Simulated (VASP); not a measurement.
# HgTe (F-43m) in VASP: notebook

The runs below take HgTe through single point, with r2SCAN, PBE+D4, r2SCAN+D4.

All numbers are computed with VASP 6.6.1; they aren't measurements. Logs are shortened: lines on timing, memory, paths and dates and some standing lists are left out, and cuts for length are marked.

### Step 1. The cell of the first run

Symmetry: F-43m, No. 216, cubic system. The conventional cell has a = 6.574 Å, b = 6.574 Å, c = 6.574 Å, α = 90.00°, β = 90.00°, γ = 90.00°. Within 3.8 Å of Hg (site symmetry -43m) lie 4 Te at 2.85 Å. Within 3.8 Å of Te (site symmetry -43m) lie 4 Hg at 2.85 Å.

### Step 2. Single point, r2SCAN

File POSCAR:

```
HgTe
1.0
    0.0000000000      3.2871440284      3.2871440284
    3.2871440284      0.0000000000      3.2871440284
    3.2871440284      3.2871440284      0.0000000000
Hg Te
1 1
Direct
    0.0000000000      0.0000000000      0.0000000000
    0.2500000000      0.2500000000      0.2500000000
```

File INCAR.step1:

```
SYSTEM = HgTe
PREC     = Accurate       ! precision mode
ENCUT    = 550            ! plane-wave cutoff, eV
ISMEAR   = 1              ! smearing method
SIGMA    = 0.05           ! smearing width, eV
LREAL    = .FALSE.        ! projectors in reciprocal space
LASPH    = .TRUE.         ! aspherical terms in the spheres
NELM     = 120            ! most SCF steps
NBANDS   = 16             ! bands
GGA      = PE             ! functional
ALGO     = Normal         ! electronic algorithm
EDIFF    = 1E-5           ! SCF threshold, eV
LWAVE    = .TRUE.         ! write WAVECAR
LCHARG   = .FALSE.        ! write CHGCAR
GGA_COMPAT= .FALSE.
```

File INCAR.step2:

```
SYSTEM = HgTe
PREC     = Accurate       ! precision mode
ENCUT    = 550            ! plane-wave cutoff, eV
EDIFF    = 1E-6           ! SCF threshold, eV
ISMEAR   = 1              ! smearing method
SIGMA    = 0.05           ! smearing width, eV
LREAL    = .FALSE.        ! projectors in reciprocal space
LASPH    = .TRUE.         ! aspherical terms in the spheres
NELM     = 120            ! most SCF steps
ALGO     = Normal         ! electronic algorithm
ISIF     = 2              ! what is computed and relaxed
LWAVE    = .FALSE.        ! write WAVECAR
LCHARG   = .FALSE.        ! write CHGCAR
METAGGA  = R2SCAN         ! meta-GGA
LMIXTAU  = .TRUE.       
NBANDS   = 16             ! bands
ISTART   = 1            
GGA_COMPAT= .FALSE.
```

File KPOINTS:

```
Automatic mesh
0
G
  6 6 6
  0 0 0
```

Potentials or basis: VASP PAW PBE potentials, release 64 (Hg, Te).

Run with:

```sh
$ cat potpaw_PBE.64/Hg/POTCAR potpaw_PBE.64/Te/POTCAR > POTCAR
$ cp INCAR.step1 INCAR
$ mpirun -np 1 vasp_std > vasp.out
$ cp INCAR.step2 INCAR
$ mpirun -np 1 vasp_std > vasp.out
```

OUTCAR:

```text
SYSTEM = HgTe
   PREC = Accurate
   ENCUT = 550
   EDIFF = 1E-6
   ISMEAR = 1
   LREAL = .FALSE.
   LASPH = .TRUE.
   NELM = 120
   ISIF = 2
   METAGGA = R2SCAN
   ISTART = 1

 ion  position               nearest neighbor table
   1  0.000  0.000  0.000-   2 2.85   2 2.85   2 2.85   2 2.85
   2  0.250  0.250  0.250-   1 2.85   1 2.85   1 2.85   1 2.85

  LATTYP: Found a face centered cubic cell.
 ALAT       =     6.5742880568

  Lattice vectors:

 A1 = (   0.0000000000,   3.2871440284,   3.2871440284)
 A2 = (   3.2871440284,   0.0000000000,   3.2871440284)
 A3 = (   3.2871440284,   3.2871440284,   0.0000000000)

Analysis of symmetry for initial positions (statically):
=====================================================================
 Subroutine PRICEL returns:
 Original cell was already a primitive cell.

 Routine SETGRP: Setting up the symmetry group for a
 face centered cubic supercell.

 Subroutine GETGRP returns: Found 24 space group operations
 (whereof 24 operations were pure point group operations)
 out of a pool of 48 trial point group operations.

The static configuration has the point symmetry T_d .

Analysis of symmetry for dynamics (positions and initial velocities):
=====================================================================
 Subroutine PRICEL returns:
 Original cell was already a primitive cell.

 Routine SETGRP: Setting up the symmetry group for a
 face centered cubic supercell.

 Subroutine GETGRP returns: Found 24 space group operations
 (whereof 24 operations were pure point group operations)
 out of a pool of 48 trial point group operations.

The dynamic configuration has the point symmetry T_d .

 Subroutine INISYM returns: Found 24 space group operations
 (whereof 24 operations are pure point group operations),
 and found     1 'primitive' translations

----------------------------------------------------------------------------------------

                                     Primitive cell

  volume of cell :      71.0373

  direct lattice vectors                    reciprocal lattice vectors
     0.000000000  3.287144028  3.287144028    -0.152107725  0.152107725  0.152107725
     3.287144028  0.000000000  3.287144028     0.152107725 -0.152107725  0.152107725
     3.287144028  3.287144028  0.000000000     0.152107725  0.152107725 -0.152107725

  length of vectors
     4.648723666  4.648723666  4.648723666     0.263458308  0.263458308  0.263458308

  position of ions in fractional coordinates (direct lattice)
     0.000000000  0.000000000  0.000000000
     0.250000000  0.250000000  0.250000000

  ion indices of the primitive-cell ions
   primitive index   ion index
                 1           1
                 2           2

----------------------------------------------------------------------------------------

 KPOINTS: Automatic mesh

Automatic generation of k-mesh.
 Grid dimensions read from file:
 generate k-points for:    6    6    6

 Generating k-lattice:

  Cartesian coordinates                     Fractional coordinates (reciprocal lattice)
    -0.025351288  0.025351288  0.025351288     0.166666667  0.000000000  0.000000000
     0.025351288 -0.025351288  0.025351288     0.000000000  0.166666667  0.000000000
     0.025351288  0.025351288 -0.025351288     0.000000000  0.000000000  0.166666667

  Length of vectors
     0.043909718  0.043909718  0.043909718

  Shift w.r.t. Gamma in fractional coordinates (k-lattice)
     0.000000000  0.000000000  0.000000000

 Subroutine IBZKPT returns following result:
 ===========================================

 Found     16 irreducible k-points:

 Following reciprocal coordinates:
            Coordinates               Weight
  0.000000  0.000000  0.000000      1.000000
  0.166667  0.000000  0.000000      8.000000
  0.333333  0.000000  0.000000      8.000000
  0.500000  0.000000  0.000000      4.000000
  0.166667  0.166667  0.000000      6.000000
  0.333333  0.166667  0.000000     24.000000
[... 8 lines left out ...]
 -0.333333  0.333333  0.166667     24.000000
 -0.333333  0.500000  0.166667     12.000000
   k-points           NKPTS =     16   k-points in BZ     NKDIM =     16   number of bands    NBANDS=     16
   number of dos      NEDOS =    301   number of ions     NIONS =      2
   total plane-waves  NPLWV =  46656
   dimension x,y,z NGX =    36 NGY =   36 NGZ =   36
   dimension x,y,z NGXF=    72 NGYF=   72 NGZF=   72
   ions per type =               1   1
   NGX,Y,Z   is equivalent  to a cutoff of  12.87, 12.87, 12.87 a.u.
   NGXF,Y,Z  is equivalent  to a cutoff of  25.75, 25.75, 25.75 a.u.
 SYSTEM =  HgTe
   PREC   = accura    normal or accurate (medium, high low for compatibility)
   ISTART =      1    job   : 0-new  1-cont  2-samecut
   ICHARG =      0    charge: 1-file 2-atom 10-const
   ISPIN  =      1    spin polarized calculation?
   LNONCOLLINEAR =      F non collinear calculations
   LSORBIT =      F    spin-orbit coupling
   LASPH  =      T    aspherical Exc in radial PAW
   ENCUT  =  550.0 eV  40.42 Ry    6.36 a.u.   8.89  8.89  8.89*2*pi/ulx,y,z
   NELM   =    120;   NELMIN=  2; NELMDL=  0     # of ELM steps
   EDIFF  = 0.1E-05   stopping-criterion for ELM
   LREAL  =      F    real-space projection
   EDIFFG = 0.1E-04   stopping-criterion for IOM
   NSW    =      0    number of steps for IOM
   IBRION =     -1    ionic relax: 0-MD 1-quasi-New 2-CG
   NFREE  =      0    steps in history (QN), initial steepest desc. (CG)
   ISIF   =      2    stress and relaxation
   ISYM   =      2    0-nonsym 1-usesym 2-fastsym
   POTIM  = 0.5000    time-step for ionic-motion
   TEBEG  =    0.0;   TEEND  =   0.0 temperature during run
   PSTRESS=    0.0 pullay stress
   NELECT =      18.0000    total number of electrons
   NUPDOWN=      -1.0000    fix difference up-down
   EMIN   =  10.00;   EMAX   =-10.00  energy-range for DOS
   EFERMI =   0.00;   METHOD = LEGACY
   ISMEAR =     1;   SIGMA  =   0.05  broadening in eV -4-tet -1-fermi 0-gaus
   EFERMI_NEDOS =   21; number of points for ismear=-14 and -15
   IALGO  =     38    algorithm
   IMIX   =      4    mixing-type and parameters
     AMIX     =   0.40;   BMIX     =  1.00
     AMIX_MAG =   1.60;   BMIX_MAG =  1.00
  volume/ion in A,a.u.               =      35.52       239.69
  Fermi-wavevector in a.u.,A,eV,Ry     =   1.035946  1.957653 14.601544  1.073183
  Thomas-Fermi vector in A             =   2.170313
   LORBIT       =      0    0 simple, 1 ext, 2 COOP (PROOUT), +10 PAW based schemes
   METAGGA = R2SCAN    functional components
   LHFCALC =     F    Hartree Fock is set to
   AEXX    =    0.0000 exact exchange contribution
   IVDW    =     0    specifies the selected vdW correction
   LEPSILON=     F    determine dielectric tensor
   LRPA    =     F    only Hartree local field effects (RPA)
 non-spin polarized calculation
 Methfessel and Paxton  Order N= 1 SIGMA  =   0.05
  energy-cutoff  :      550.00
  volume of cell :       71.04
 maximum number of plane-waves:      2100
   NGX = 17   NGY = 17   NGZ = 17

 number of electron      18.0000001 magnetization

 Free energy of the ion-electron system (eV)
  ---------------------------------------------------
  ext. energy  EPLUGINS =         0.00000000
  ---------------------------------------------------
  free energy    TOTEN  =       -75.15383394 eV

  energy without entropy =      -75.15366109  energy(sigma->0) =      -75.15377632

 E-fermi :   2.3516     XC(G=0):  -9.0726

 val. band max:        2.3414973456   @ k =   0.0000   0.0000   0.0000
 cond. band min:       3.2836641225   @ k =   0.5000   0.0000   0.0000
 fundamental gap:      0.9421667769
 Fermi energy:         2.3515673685

 k-point     1 :       0.0000    0.0000    0.0000
  band No.  band energies     occupation
      1      -9.6981      2.00000
      2      -5.0119      2.00000
      3      -5.0119      2.00000
      4      -5.0119      2.00000
      5      -4.5024      2.00000
      6      -4.5024      2.00000
[... 8 lines left out ...]
     15      12.3118      0.00000
     16      12.3118      0.00000

 k-point     2 :       0.1667    0.0000    0.0000
  band No.  band energies     occupation
      1      -9.5723      2.00000
      2      -4.9777      2.00000
      3      -4.9777      2.00000
      4      -4.9478      2.00000
      5      -4.5045      2.00000
      6      -4.5045      2.00000
[... 8 lines left out ...]
     15      11.3487      0.00000
     16      11.3487      0.00000

 k-point     3 :       0.3333    0.0000    0.0000
  band No.  band energies     occupation
      1      -9.3035      2.00000
      2      -4.9174      2.00000
      3      -4.9174      2.00000
      4      -4.6522      2.00000
      5      -4.4962      2.00000
      6      -4.4962      2.00000
[... 8 lines left out ...]
     15      11.6622      0.00000
     16      11.6622      0.00000

 k-point     4 :       0.5000    0.0000    0.0000
  band No.  band energies     occupation
      1      -9.1600      2.00000
      2      -4.8931      2.00000
      3      -4.8931      2.00000
      4      -4.4836      2.00000
      5      -4.4836      2.00000
      6      -4.2139      2.00000
[... 8 lines left out ...]
     15      12.8602      0.00000
     16      12.8602      0.00000
[... 172 lines left out ...]
 k-point    14 :       0.5000    0.3333    0.1667
  band No.  band energies     occupation
      1      -9.1183      2.00000
      2      -4.8438      2.00000
      3      -4.8199      2.00000
      4      -4.6336      2.00000
      5      -4.4794      2.00000
      6      -4.3515      2.00000
[... 8 lines left out ...]
     15      13.0133      0.00000
     16      13.8553      0.00000

 k-point    15 :      -0.3333    0.3333    0.1667
  band No.  band energies     occupation
      1      -9.0211      2.00000
      2      -4.8193      2.00000
      3      -4.7922      2.00000
      4      -4.5471      2.00000
      5      -4.5083      2.00000
      6      -4.0596      2.00000
[... 8 lines left out ...]
     15      13.1378      0.00000
     16      13.7770      0.00000

 k-point    16 :      -0.3333    0.5000    0.1667
  band No.  band energies     occupation
      1      -8.9728      2.00000
      2      -4.7915      2.00000
      3      -4.7424      2.00000
      4      -4.6128      2.00000
      5      -4.4845      2.00000
      6      -3.9655      2.00000
[... 8 lines left out ...]
     15      13.6208      0.00000
     16      13.9137      0.00000

------------------------ aborting loop because EDIFF is reached ----------------------------------------

  FORCE on cell =-STRESS in cart. coord.  units (eV):
  Direction    XX          YY          ZZ          XY          YZ          ZX
  --------------------------------------------------------------------------------------
  -------------------------------------------------------------------------------------
  Total        0.0432183      0.0432183      0.0432183      0.0000000     -0.0000000      0.0000000
  in kB        0.9747475      0.9747475      0.9747475      0.0000000     -0.0000000      0.0000000
  external PRESSURE =       0.9747475 kB  Pullay stress =       0.0000000 kB

 VOLUME and BASIS-vectors are now :
 -----------------------------------------------------------------------------
  energy-cutoff  :      550.00
  volume of cell :       71.04
      direct lattice vectors                 reciprocal lattice vectors
     0.000000000  3.287144028  3.287144028    -0.152107725  0.152107725  0.152107725
     3.287144028  0.000000000  3.287144028     0.152107725 -0.152107725  0.152107725
     3.287144028  3.287144028  0.000000000     0.152107725  0.152107725 -0.152107725

 POSITION                                       TOTAL-FORCE (eV/Angst)
 -----------------------------------------------------------------------------------
      0.00000      0.00000      0.00000        -0.000000     -0.000000     -0.000000
      1.64357      1.64357      1.64357         0.000000      0.000000      0.000000
 -----------------------------------------------------------------------------------
    total drift:                               -0.000000     -0.000000     -0.000000

  FREE ENERGIE OF THE ION-ELECTRON SYSTEM (eV)
  ---------------------------------------------------
  free  energy   TOTEN  =       -75.1538339393 eV

  energy  without entropy=      -75.1536610879  energy(sigma->0) =      -75.15377632
```

It took 91 s on 1 thread of Intel Xeon (Emerald Rapids), shared host; peak memory 0.22 GiB.

Results:

```yaml
Free_energy: -75.1538 eV
Pressure: 0.1 GPa
Band_gap_on_the_k_mesh: zero (filled and empty bands touch)
```

Caveat: semilocal functionals underestimate gaps, and a narrow one can read as zero; the PAW data sets were made with another functional, which shifts forces and pressure a little; spin-orbit coupling is left out, which moves the levels of the heavy elements.

### Step 3. Single point, PBE+D4

This run uses another cell than the first one, of 35.06 Å³/atom.

File INCAR:

```
PREC = Accurate ; ENCUT = 500
EDIFF = 1E-6 ; ISMEAR = 1
SIGMA = 0.05 ; LREAL = F
LASPH = T ; NELM = 120
ALGO = Normal ; ISIF = 2
LWAVE = F ; LCHARG = F
GGA = PE ; IVDW = 13
NBANDS = 16 ; GGA_COMPAT = F
```

File KPOINTS:

```
regular mesh
0
Gamma
  6 6 6
```

File POSCAR:

```
HgTe
1.0
    0.0000000000      3.2728251173      3.2728251173
    3.2728251173      0.0000000000      3.2728251173
    3.2728251173      3.2728251173      0.0000000000
Hg Te
1 1
Direct
    0.0000000000      0.0000000000      0.0000000000
    0.2500000000      0.2500000000      0.2500000000
```

Potentials or basis: VASP PAW PBE potentials, release 64 (Hg, Te).

Run with:

```sh
$ cat potpaw_PBE.64/Hg/POTCAR potpaw_PBE.64/Te/POTCAR > POTCAR
$ mpirun -np 1 vasp_std > vasp.out
```

Run time: 17 s. Hardware: 1 thread of Intel Xeon 8481C, shared host; peak memory 0.21 GiB.

It converged, with:

- Free energy: -4.3531 eV
- Pressure: 0.1 GPa
- Band gap on the k mesh: zero (filled and empty bands touch)
- Dispersion energy per atom: -0.367 eV

Levels at points of the mesh, in eV from the Fermi level:
```csv
k point,band 5,band 6,band 7,band 8,band 9,band 10,band 11,band 12,band 13,band 14
"(0.00, 0.00, 0.00)",-6.67,-6.67,-0.83,-0.01,-0.01,-0.01,4.28,4.28,4.28,6.49
"(0.50, 0.00, 0.00)",-6.65,-6.39,-5.26,-0.92,-0.92,0.69,5.06,5.06,6.85,7.81
"(0.50, 0.50, 0.00)",-6.61,-6.26,-5.24,-2.13,-2.13,1.90,2.58,8.08,8.69,8.69
```

Caveat: semilocal functionals underestimate gaps, and a narrow one can read as zero; spin-orbit coupling is left out, which moves the levels of the heavy elements.

### Step 4. Single point, r2SCAN+D4

This run uses another cell than the first one, of 35.06 Å³/atom.

File POSCAR:

```
HgTe
1.0
    0.0000000000      3.2728682621      3.2728682621
    3.2728682621      0.0000000000      3.2728682621
    3.2728682621      3.2728682621      0.0000000000
Hg Te
1 1
Direct
    0.0000000000      0.0000000000      0.0000000000
    0.2500000000      0.2500000000      0.2500000000
```

File INCAR.step1:

```
ALGO = Normal ; EDIFF = 1E-5
ENCUT = 550 ; GGA = PE
GGA_COMPAT = F ; ISMEAR = 1
LASPH = T ; LCHARG = F
LREAL = F ; LWAVE = T
NBANDS = 16 ; NELM = 120
PREC = Accurate ; SIGMA = 0.05
```

File INCAR.step2:

```
ALGO = Normal ; EDIFF = 1E-6
ENCUT = 550 ; GGA_COMPAT = F
ISIF = 2 ; ISMEAR = 1
ISTART = 1 ; IVDW = 13
LASPH = T ; LCHARG = F
LMIXTAU = T ; LREAL = F
LWAVE = F ; METAGGA = R2SCAN
NBANDS = 16 ; NELM = 120
PREC = Accurate ; SIGMA = 0.05
VDW_A1 = 0.51559235 ; VDW_A2 = 5.77342911
VDW_S6 = 1.0 ; VDW_S8 = 0.6018749
```

File KPOINTS:

```
k-points
0
Gamma
  6 6 6
```

Run with:

```sh
$ cat potpaw_PBE.64/Hg/POTCAR potpaw_PBE.64/Te/POTCAR > POTCAR
$ cp INCAR.step1 INCAR
$ mpirun -np 1 vasp_std > vasp.out
$ cp INCAR.step2 INCAR
$ mpirun -np 1 vasp_std > vasp.out
```

Run time: 53 s. Hardware: 1 thread of Intel Xeon 8481C, shared host; peak memory 0.22 GiB.

Results (log left out):

| Property | Result |
| --- | --- |
| Free energy | -75.4128 eV |
| Pressure | 0.1 GPa |
| Band gap on the k mesh | zero (filled and empty bands touch) |
| Dispersion energy per atom | -0.131 eV |

Levels at points of the mesh, in eV from the Fermi level:
```
           k point  band 5  band 6  band 7  band 8  band 9  band 10  band 11  band 12  band 13  band 14
(0.00, 0.00, 0.00)   -6.91   -6.91   -0.52   -0.01   -0.01    -0.01     4.63     4.63     4.63     6.80
(0.50, 0.00, 0.00)   -6.89   -6.61   -5.40   -0.96   -0.96     0.93     5.40     5.40     7.14     8.26
(0.50, 0.50, 0.00)   -6.85   -6.47   -5.38   -2.20   -2.20     2.08     2.82     8.55     9.27     9.27
```

Caveat: semilocal functionals underestimate gaps, and a narrow one can read as zero; the PAW data sets were made with another functional, which shifts forces and pressure a little; spin-orbit coupling is left out, which moves the levels of the heavy elements.

### Step 5. Summary

```csv
level,cell,cutoff (eV),gap on the mesh (eV),pressure (GPa)
r2SCAN,"a = 4.649 Å, angles 60.0°, 2 atoms",550,none,0.1
PBE+D4,"a = 4.628 Å, angles 60.0°, 2 atoms",500,none,0.1
r2SCAN+D4,"a = 4.629 Å, angles 60.0°, 2 atoms",550,none,0.1
```

Alike in all rows: task single point; potentials or basis VASP PAW PBE potentials, release 64 (Hg, Te); no spin polarisation; k mesh 6 × 6 × 6; smearing methfessel-paxton 0.05 eV.

Caveats: semilocal functionals underestimate gaps, and a narrow one can read as zero; spin-orbit coupling is left out, which moves the levels of the heavy elements; the PAW data sets were made with another functional, which shifts forces and pressure a little (at least some runs).

Absolute energies hang on the potentials; compare differences alone.

The gap in the log of VASP goes by the Fermi energy; the results here count the filled bands.